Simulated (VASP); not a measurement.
# Si20BH8Cl3 in VASP: further runs, part 2 of 2

VASP 6.6.1. The steps go on from the part before.

**3. Single point, PBE+D3(BJ)**

The input, INCAR:

```
ALGO = Normal ; EDIFF = 1E-6
ENCUT = 420 ; GGA = PE
GGA_COMPAT = False ; ISIF = 2
ISMEAR = -1 ; IVDW = 12
LASPH = True ; LCHARG = False
LREAL = Auto ; LWAVE = False
NBANDS = 78 ; NELM = 120
NELMDL = -8 ; PREC = Accurate
SIGMA = 0.02
```

The input, KPOINTS:

```
k-points
0
Gamma
  1 1 1
```

The input, POSCAR:

```
Si20BH8Cl3
1.0
    7.6791800000      0.0000000000      0.0000000000
    0.0000000000      7.6791800000      0.0000000000
    0.0000000000      0.0000000000     21.2555000000
H Si B Cl
8 20 1 3
Direct
    0.4093926695      0.0000000000      0.0470466468
    0.0906086327      0.0000000000      0.0470466468
    0.9093939718      0.0000000000      0.0470466468
    0.5906099349      0.0000000000      0.0470466468
    0.4093926695      0.5000013022      0.0470466468
    0.0906086327      0.5000013022      0.0470466468
    0.9093939718      0.5000013022      0.0470466468
    0.5906099349      0.5000013022      0.0470466468
    0.2500006511      0.0000000000      0.0877655195
    0.7500019533      0.0000000000      0.0877655195
    0.2500006511      0.5000013022      0.0877655195
    0.7500019533      0.5000013022      0.0877655195
    0.2499485622      0.2497271844      0.1469596105
    0.7500410200      0.2498183400      0.1469925431
    0.2500397178      0.7541690649      0.1590553033
    0.7499759089      0.7541299983      0.1590223707
    0.0000000000      0.2549621184      0.2061819294
    0.5000013022      0.2549490961      0.2062289760
   -0.0000390667      0.7517469313      0.2224741832
    0.5000403689      0.7517599535      0.2225165251
   -0.0001172000      0.0143114239      0.2726776599
    0.5000924578      0.0142853794      0.2727858672
   -0.0000260444      0.4988683688      0.2762108631
    0.5000664133      0.4987511687      0.2762390911
    0.2498574067      0.0844100542      0.3240902355
    0.7500931089      0.0846704987      0.3242643081
    0.2499094955      0.3747926211      0.3021194514
    0.7501582200      0.3747926211      0.3024346640
   -0.0042973338      0.7461864418      0.4555150432
   -0.1150122800      0.9434601090      0.4662699066
   -0.1191012582      0.5502149969      0.4661758133
    0.2221070479      0.7436210637      0.4666227565
```

Potentials or basis: VASP PAW PBE potentials, release 64 (H, Si, B, Cl).

On the command line:

```
$ cat potpaw_PBE.64/H/POTCAR potpaw_PBE.64/Si/POTCAR potpaw_PBE.64/B/POTCAR potpaw_PBE.64/Cl/POTCAR > POTCAR
$ mpirun -np 1 vasp_gam > vasp.out
```

OUTCAR:

```text
EDIFF = 1E-6
   ENCUT = 420
   GGA = PE
   ISIF = 2
   ISMEAR = -1
   IVDW = 12
   LASPH = True
   LREAL = Auto
   NELM = 120
   NELMDL = -8
   PREC = Accurate
 IVDW          = 12

 ion  position               nearest neighbor table
   1  0.409  0.000  0.047-   9 1.50
   2  0.091  0.000  0.047-   9 1.50
   3  0.909  0.000  0.047-  10 1.50
   4  0.591  0.000  0.047-  10 1.50
   5  0.409  0.500  0.047-  11 1.50
   6  0.091  0.500  0.047-  11 1.50
   7  0.909  0.500  0.047-  12 1.50
   8  0.591  0.500  0.047-  12 1.50
   9  0.250  0.000  0.088-   1 1.50   2 1.50  13 2.29  15 2.42
  10  0.750  0.000  0.088-   4 1.50   3 1.50  14 2.29  16 2.42
  11  0.250  0.500  0.088-   5 1.50   6 1.50  13 2.30  15 2.47
  12  0.750  0.500  0.088-   8 1.50   7 1.50  14 2.30  16 2.47
  13  0.250  0.250  0.147-   9 2.29  17 2.30  18 2.30  11 2.30
  14  0.750  0.250  0.147-  10 2.29  17 2.30  18 2.30  12 2.30
  15  0.250  0.754  0.159-  19 2.35  20 2.35   9 2.42  11 2.47
  16  0.750  0.754  0.159-  19 2.35  20 2.35  10 2.42  12 2.47
  17  0.000  0.255  0.206-  14 2.30  13 2.30  21 2.33  23 2.39  27 2.95  28 2.95
  18  0.500  0.255  0.206-  14 2.30  13 2.30  22 2.33  24 2.39  27 2.95  28 2.95
  19  1.000  0.752  0.222-  23 2.25  21 2.28  16 2.35  15 2.35
  20  0.500  0.752  0.223-  24 2.25  22 2.28  16 2.35  15 2.35
  21  1.000  0.014  0.273-  25 2.27  26 2.27  19 2.28  17 2.33
  22  0.500  0.014  0.273-  25 2.27  26 2.27  20 2.28  18 2.33
  23  1.000  0.499  0.276-  27 2.21  28 2.21  19 2.25  17 2.39
  24  0.500  0.499  0.276-  27 2.21  28 2.21  20 2.25  18 2.39
  25  0.250  0.084  0.324-  21 2.27  22 2.27  27 2.28
  26  0.750  0.085  0.324-  21 2.27  22 2.27  28 2.28
  27  0.250  0.375  0.302-  23 2.21  24 2.21  25 2.28  17 2.95  18 2.95
  28  0.750  0.375  0.302-  23 2.21  24 2.21  26 2.28  17 2.95  18 2.95
  29  0.996  0.746  0.456-  30 1.75  32 1.75  31 1.76
  30  0.885  0.943  0.466-  29 1.75
  31  0.881  0.550  0.466-  29 1.76
  32  0.222  0.744  0.467-  29 1.75

  LATTYP: Found a simple tetragonal cell.
 ALAT       =     7.6791800000
 C/A-ratio  =     2.7679387643

  Lattice vectors:

 A1 = (   7.6791800000,   0.0000000000,   0.0000000000)
 A2 = (   0.0000000000,   7.6791800000,   0.0000000000)
 A3 = (   0.0000000000,   0.0000000000,  21.2555000000)

Analysis of symmetry for initial positions (statically):
=====================================================================
 Subroutine PRICEL returns:
 Original cell was already a primitive cell.

 Routine SETGRP: Setting up the symmetry group for a
 simple tetragonal supercell.

 Subroutine GETGRP returns: Found  1 space group operations
 (whereof  1 operations were pure point group operations)
 out of a pool of 16 trial point group operations.

The static configuration has the point symmetry C_1 .

Analysis of symmetry for dynamics (positions and initial velocities):
=====================================================================
 Subroutine PRICEL returns:
 Original cell was already a primitive cell.

 Routine SETGRP: Setting up the symmetry group for a
 simple tetragonal supercell.

 Subroutine GETGRP returns: Found  1 space group operations
 (whereof  1 operations were pure point group operations)
 out of a pool of 16 trial point group operations.

[... 110 lines left out ...]
 Subroutine IBZKPT returns following result:
 ===========================================

 Found      1 irreducible k-points:

 Following reciprocal coordinates:
            Coordinates               Weight
  0.000000  0.000000  0.000000      1.000000
   k-points           NKPTS =      1   k-points in BZ     NKDIM =      1   number of bands    NBANDS=     78
   number of dos      NEDOS =    301   number of ions     NIONS =     32
   total plane-waves  NPLWV = 419904
   dimension x,y,z NGX =    54 NGY =   54 NGZ =  144
   dimension x,y,z NGXF=   108 NGYF=  108 NGZF=  288
   ions per type =               8  20   1   3
   NGX,Y,Z   is equivalent  to a cutoff of  11.69, 11.69, 11.26 a.u.
   NGXF,Y,Z  is equivalent  to a cutoff of  23.38, 23.38, 22.53 a.u.
 SYSTEM =  unknown system
   PREC   = accura    normal or accurate (medium, high low for compatibility)
   ISTART =      0    job   : 0-new  1-cont  2-samecut
   ICHARG =      2    charge: 1-file 2-atom 10-const
   ISPIN  =      1    spin polarized calculation?
   LNONCOLLINEAR =      F non collinear calculations
   LSORBIT =      F    spin-orbit coupling
   LASPH  =      T    aspherical Exc in radial PAW
   ENCUT  =  420.0 eV  30.87 Ry    5.56 a.u.  12.83 12.83 35.52*2*pi/ulx,y,z
   NELM   =    120;   NELMIN=  2; NELMDL= -8     # of ELM steps
   EDIFF  = 0.1E-05   stopping-criterion for ELM
   LREAL  =      T    real-space projection
   EDIFFG = 0.1E-04   stopping-criterion for IOM
   NSW    =      0    number of steps for IOM
   IBRION =     -1    ionic relax: 0-MD 1-quasi-New 2-CG
   NFREE  =      0    steps in history (QN), initial steepest desc. (CG)
   ISIF   =      2    stress and relaxation
   ISYM   =      2    0-nonsym 1-usesym 2-fastsym
   POTIM  = 0.5000    time-step for ionic-motion
   TEBEG  =    0.0;   TEEND  =   0.0 temperature during run
   PSTRESS=    0.0 pullay stress
   NELECT =     112.0000    total number of electrons
   NUPDOWN=      -1.0000    fix difference up-down
   EMIN   =  10.00;   EMAX   =-10.00  energy-range for DOS
   EFERMI =   0.00;   METHOD = LEGACY
   ISMEAR =    -1;   SIGMA  =   0.02  broadening in eV -4-tet -1-fermi 0-gaus
   EFERMI_NEDOS =   21; number of points for ismear=-14 and -15
   IALGO  =     38    algorithm
   IMIX   =      4    mixing-type and parameters
     AMIX     =   0.40;   BMIX     =  1.00
     AMIX_MAG =   1.60;   BMIX_MAG =  1.00
  volume/ion in A,a.u.               =      39.17       264.33
  Fermi-wavevector in a.u.,A,eV,Ry     =   0.731892  1.383076  7.288183  0.535666
  Thomas-Fermi vector in A             =   1.824221
   LORBIT       =      0    0 simple, 1 ext, 2 COOP (PROOUT), +10 PAW based schemes
   GGA     = PE    functional components
   LHFCALC =     F    Hartree Fock is set to
   AEXX    =    0.0000 exact exchange contribution
   IVDW    =    12    specifies the selected vdW correction
   LEPSILON=     F    determine dielectric tensor
   LRPA    =     F    only Hartree local field effects (RPA)
 non-spin polarized calculation
  energy-cutoff  :      420.00
  volume of cell :     1253.43
 maximum number of plane-waves:     12250
 NGX is ok and might be reduce to    50
   NGX = 25   NGY = 25   NGZ = 71

 number of electron     112.0000005 magnetization

 Free energy of the ion-electron system (eV)
  ---------------------------------------------------
  ext. energy  EPLUGINS =         0.00000000
  ---------------------------------------------------
  free energy    TOTEN  =      -137.33064802 eV

  energy without entropy =     -137.33064787  energy(sigma->0) =     -137.33064795

 E-fermi :  -0.6259     XC(G=0):  -4.4836

 val. band max:       -0.9458262727   @ k =   0.0000   0.0000   0.0000
 cond. band min:      -0.3064608059   @ k =   0.0000   0.0000   0.0000
 fundamental gap:      0.6393654668
 Fermi energy:        -0.6258512738

 k-point     1 :       0.0000    0.0000    0.0000
  band No.  band energies     occupation
      1     -18.5929      2.00000
      2     -17.3890      2.00000
      3     -17.3548      2.00000
      4     -12.6633      2.00000
      5     -11.1122      2.00000
      6     -10.8102      2.00000
[... 60 lines left out ...]
     67       1.8751      0.00000
     68       2.0330      0.00000
 [bands above 68 left out]

------------------------ aborting loop because EDIFF is reached ----------------------------------------

 Edisp (eV)   -5.64525

 E8    (eV) :    -2.3240

  FORCE on cell =-STRESS in cart. coord.  units (eV):
  Direction    XX          YY          ZZ          XY          YZ          ZX
  --------------------------------------------------------------------------------------
  -------------------------------------------------------------------------------------
  Total      51.88621     9.02222    -5.34148    -0.23517    -4.05940     0.21990
  in kB      66.32260    11.53248    -6.82765    -0.30060    -5.18885     0.28108
  external pressure =       23.68 kB  Pullay stress =        0.00 kB

 VOLUME and BASIS-vectors are now :
 -----------------------------------------------------------------------------
  energy-cutoff  :      420.00
  volume of cell :     1253.43
      direct lattice vectors                 reciprocal lattice vectors
     7.679180000  0.000000000  0.000000000     0.130222237  0.000000000  0.000000000
     0.000000000  7.679180000  0.000000000     0.000000000  0.130222237  0.000000000
     0.000000000  0.000000000 21.255500000     0.000000000  0.000000000  0.047046647

 POSITION                                       TOTAL-FORCE (eV/Angst)
 -----------------------------------------------------------------------------------
      3.14380      0.00000      1.00000        -0.888519     -0.125134      0.140489
      0.69580      0.00000      1.00000         0.889192     -0.126086      0.141995
      6.98340      0.00000      1.00000        -0.889530     -0.122614      0.142076
      4.53540      0.00000      1.00000         0.887911     -0.122446      0.142118
      3.14380      3.83960      1.00000        -1.002768      0.154876      0.126252
      0.69580      3.83960      1.00000         1.005430      0.157328      0.126549
[... 24 lines left out ...]
      6.76458      4.22520      9.90880         0.043964      0.142217     -0.627978
      1.70560      5.71040      9.91830        -0.070848     -0.033042     -0.594926
 -----------------------------------------------------------------------------------
    total drift:                               -0.001126      0.010592     -0.003286

  FREE ENERGIE OF THE ION-ELECTRON SYSTEM (eV)
  ---------------------------------------------------
  free  energy   TOTEN  =      -142.9758963867 eV

  energy  without entropy=     -142.9758962286  energy(sigma->0) =     -142.97589631
```

Run time: 4.3 min. Hardware: 1 thread of Intel Xeon (Emerald Rapids), shared host; peak memory 0.79 GiB.

What came out:

* Free energy: -142.9759 eV
* Largest force: 1.702 eV/Å
* Band gap on the k mesh: 0.64 eV
* Dispersion energy per atom: -0.176 eV

Forces in eV/Å, atoms in the order of the input:
```
H   -0.889 -0.125  0.140
H    0.889 -0.126  0.142
H   -0.890 -0.123  0.142
H    0.888 -0.122  0.142
H   -1.003  0.155  0.126
H    1.005  0.157  0.127
H   -1.005  0.156  0.125
H    1.005  0.159  0.122
Si  -0.002 -0.352  0.255
Si   0.002 -0.351  0.262
Si   0.000  0.637  0.178
Si  -0.006  0.633  0.168
Si  -0.012  0.290  0.307
Si   0.005  0.311  0.289
Si   0.003 -0.483 -0.745
Si  -0.003 -0.483 -0.756
Si  -0.010  0.078 -0.077
Si   0.006  0.080 -0.053
Si  -0.002  0.441 -0.860
Si   0.003  0.432 -0.852
Si   0.018  0.065  0.303
Si  -0.033  0.047  0.320
Si   0.000 -0.142  0.001
Si  -0.001 -0.128  0.015
Si  -0.015  0.317  0.099
Si  -0.006  0.362 -0.014
Si  -0.006 -0.906  0.066
Si   0.012 -0.894  0.071
B    0.007 -0.015  1.702
Cl   0.067 -0.179 -0.524
Cl   0.044  0.142 -0.628
Cl  -0.071 -0.033 -0.595
```

Levels at points of the mesh, in eV from the valence-band top:
| k point | band 54 | band 55 | band 56 | band 57 | band 58 | band 59 |
| --- | --- | --- | --- | --- | --- | --- |
| (0.00, 0.00, 0.00) | -0.32 | -0.07 | 0.00 | 0.64 | 0.98 | 1.46 |

Caveat: the k points lie up to 0.82 Å⁻¹ apart, too coarse for converged energies, forces and pressures; there is no dipole correction, which matters where the two faces differ.
